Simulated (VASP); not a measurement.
## SnBi5O2: relaxation of cell and atoms with PBE

Crystal: SnBi5O2.

```
Sn Bi O
1.0
     3.50000    0.00000    0.00000
    -1.75000    3.03109    0.00000
     0.00000    0.00000   18.10000
Sn Bi O
1 5 2
Direct
  0.00000 0.00000 0.00000
  0.66667 0.33333 0.19000
  0.33333 0.66667 0.81000
  0.33333 0.66667 0.34500
  0.00000 0.00000 0.50000
  0.66667 0.33333 0.65500
  0.33333 0.66667 0.05500
  0.66667 0.33333 0.94500
```

- Program: VASP 6.6.1
- Task: relaxation of cell and atoms
- Functional: PBE
- Potentials or basis: VASP PAW PBE potentials, release 64 (Sn_d, Bi_d, O_h)
- Cutoff: 1340 eV
- k mesh: 5 × 5 × 1
- Occupations: gaussian, width 0.2 eV
- Spin: no spin polarisation
- Dipole correction: no
- Further INCAR settings: ALGO = Normal; EDIFF = 1e-07; IBRION = 2; EDIFFG = -0.08; NSW = 36; ISIF = 3

```json
{
 "Relaxed volume": "25.85 Å³/atom",
 "Relaxed cell": "a = 3.428 Å, b = 3.428 Å, c = 20.313 Å, α = 90.00°, β = 90.00°, γ = 120.00°",
 "Space group after relaxing (to 0.1 Å)": "P-3m1 (No. 164)",
 "Energy gained by relaxing": "48.0 meV/atom",
 "Ionic steps": "9",
 "Pressure after relaxing": "0.2 GPa",
 "Largest force after relaxing": "0.024 eV/Å",
 "Band gap on the k mesh": "zero (an odd number of electrons rules out a gap without spin polarisation)"
}
```

Forces in eV/Å, atoms in the order of the input:
```
Sn   0.000  0.000  0.000
Bi   0.000  0.000  0.003
Bi   0.000  0.000 -0.003
Bi   0.000  0.000 -0.024
Bi   0.000  0.000  0.000
Bi   0.000  0.000  0.024
O    0.000  0.000 -0.005
O    0.000  0.000  0.005
```

Step by step:
| step | energy change (eV) | largest force (eV/Å) | pressure (GPa) | volume (Å³) |
| --- | --- | --- | --- | --- |
| 1 | 0.0000 | 0.4722 | 0.30 | 192.02 |
| 2 | -0.1000 | 0.4394 | 0.15 | 193.25 |
| 3 | -0.2668 | 0.3119 | 0.55 | 196.59 |
| 4 | -0.2940 | 0.2238 | 1.09 | 198.04 |
| 5 | -0.2959 | 0.2267 | 1.63 | 198.92 |
| 6 | -0.3092 | 0.2897 | -1.61 | 211.04 |
| 7 | -0.3289 | 0.2304 | -0.32 | 205.49 |
| 8 | -0.3480 | 0.2172 | -0.24 | 205.81 |
| 9 | -0.3840 | 0.0242 | 0.20 | 206.77 |

Final structure:
```xyz
8
Lattice="3.4283 0.0000 0.0000 -1.7142 2.9690 0.0000 0.0000 0.0000 20.3134" Properties=species:S:1:pos:R:3 pbc="T T T"
Sn    0.0000    0.0000    0.0000
Bi    1.7142    0.9897    4.1221
Bi    0.0000    1.9794   16.1913
Bi    0.0000    1.9794    6.7766
Bi    0.0000    0.0000   10.1567
Bi    1.7142    0.9897   13.5368
O     0.0000    1.9794    0.9611
O     1.7142    0.9897   19.3523
```

Levels at points of the mesh, in eV from the Fermi level:
```csv
k point,band 46,band 47,band 48,band 49,band 50,band 51,band 52,band 53,band 54,band 55
"(0.00, 0.00, 0.00)",-1.73,-1.37,1.16,1.77,2.87,4.04,4.04,4.07,4.07,4.92
```

Run time: 78 min on 1 thread of Intel(R) Xeon(R) 6975P-C (Granite Rapids), on a shared host, peak memory 0.95 GiB.

Caveat: the k points lie up to 0.42 Å⁻¹ apart in the final cell, too coarse for converged energies and pressures of a metal; spin-orbit coupling is left out, which moves the levels of the heavy elements.
